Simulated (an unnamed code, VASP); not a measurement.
**One calculation of TaC, two programs**

Contents of INCAR:

```
SYSTEM = TaC
  PREC = Accurate
  ENCUT = 700
  EDIFF = 1E-6
  ISMEAR = 0
  SIGMA = 0.05
  LREAL = .False.
  LASPH = .True.
  NELM = 120
  ALGO = Normal
  ISIF = 2
  LWAVE = .False.
  LCHARG = .False.
  GGA = CA
  NBANDS = 16
  GGA_COMPAT = .False.
```

The input KPOINTS:

```
Automatic mesh
0
Gamma
  10 10 10
  0 0 0
```

POSCAR

```
TaC
1.0
    0.0000000000      2.1767135451      2.1767135451
    2.1767135451      0.0000000000      2.1767135451
    2.1767135451      2.1767135451      0.0000000000
Ta C
1 1
Direct
    0.0000000000      0.0000000000      0.0000000000
    0.5000000000      0.5000000000      0.5000000000
```

Input for the unnamed code:

```yaml
crystal:
  lattice:
    - [0.0, 2.1767135451, 2.1767135451]
    - [2.1767135451, 0.0, 2.1767135451]
    - [2.1767135451, 2.1767135451, 0.0]
  atoms:
    - { symbol: Ta, position: [0.0, 0.0, 0.0] }
    - { symbol: C, position: [0.5, 0.5, 0.5] }
basis:
  ecutwfc: 420
  ecutrho_ratio: 4
kpoints:
  mp_grid: { grid: [10, 10, 10] }
hamiltonian:
  xc: lda
scf:
  occupations: { method: gaussian, width: 0.05 }
output:
  forces: true
  stress: true
  eigenvalues: true
```

Alike in both runs: task single point; functional LDA; k mesh 10 × 10 × 10; occupations gaussian, width 0.05 eV; no spin polarisation.

|  | VASP | unnamed code |
| --- | --- | --- |
| version | VASP 6.6.1 | unnamed code |
| potentials or method | VASP PAW LDA potentials, release 64 (Ta_sv_GW, C) | scalar-relativistic, plane waves, PAW |
| plane-wave cutoff (eV) | 700 | 420 |
| valence electrons in the cell | 17 | 17 |

```tsv
	VASP	unnamed code	unnamed code less VASP
gap on the k mesh at the Fermi level (eV)	none	none	-
pressure (GPa)	17.3	16.0	-1.25
```

LDA's correlation is that of Perdew and Zunger in VASP and of Perdew and Wang (1992) in the unnamed code. A gap of «none» marks a metal or a gap that the smearing closes.

Spin-orbit coupling is off throughout.

How long it took:

- unnamed code: 0.51 s of wall time on 4 threads of an Arm Neoverse V1, started by `dft run input.yaml --threads 4 --pin off --max-ram 8192MiB --backend cpu --events-out ev --progress --plain --runs-dir out`.

Each run was timed once on a shared host, so it is rough. A time includes anything else that the run computed. The unnamed code was a development build. These times show the scale of the cost.
